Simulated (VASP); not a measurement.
Input of a VASP 6.6.1 run:

The input POSCAR:

```
HfN
1.0
    0.0000000000      2.5029679880      2.5029679880
    2.5029679880      0.0000000000      2.5029679880
    2.5029679880      2.5029679880      0.0000000000
Hf N
1 1
Direct
    0.0000000000      0.0000000000      0.0000000000
    0.2500000000      0.2500000000      0.2500000000
```

The input INCAR.step1:

```
SYSTEM = HfN
PREC = Accurate
ENCUT = 520
EDIFF = 1E-5
ISMEAR = -1
SIGMA = 0.05
LREAL = .False.
LASPH = .True.
NELM = 60
ALGO = Normal
ISIF = 2
LWAVE = .True.
LCHARG = .False.
GGA = PE
NBANDS = 14
```

INCAR.step2

```
SYSTEM = HfN
PREC = Accurate
ENCUT = 520
EDIFF = 1E-7
ISMEAR = -1
SIGMA = 0.05
LREAL = .False.
LASPH = .True.
NELM = 60
ALGO = Normal
ISIF = 2
LWAVE = .False.
LCHARG = .False.
GGA = PE
LHFCALC = .True.
AEXX = 0.25
PRECFOCK = Normal
ISTART = 1
NBANDS = 14
```

Contents of KPOINTS:

```
regular mesh
0
Gamma
  6 6 6
  0 0 0
```

Potentials or basis: VASP PAW PBE potentials, release 64 (Hf_pv, N).

The run is started by

```bash
$ cat potpaw_PBE.64/Hf_pv/POTCAR potpaw_PBE.64/N/POTCAR > POTCAR
$ cp INCAR.step1 INCAR
$ mpirun -np 1 vasp_std > vasp.out
$ cp INCAR.step2 INCAR
$ mpirun -np 1 vasp_std > vasp.out
```

(1) What does it give for the pressure?

(2) Predict the band gap on the k mesh.

Results:

(1) -14.8 GPa.

(2) zero (an odd number of electrons rules out a gap without spin polarisation).

Caveat: the k points lie up to 0.36 Å⁻¹ apart, too coarse for converged energies and pressures of a metal; the PAW data sets were made with another functional, which shifts forces and pressure a little; spin-orbit coupling is left out, which moves the levels of the heavy elements; an odd number of electrons without spin polarisation forces a metal; a magnetic or distorted state may lie lower.

Timing: the PBE0 single point behind this (2 atoms in its input) took 24 min on one MPI rank of Intel Xeon Platinum 8375C (Ice Lake). The host was shared with other jobs, which can slow a run.
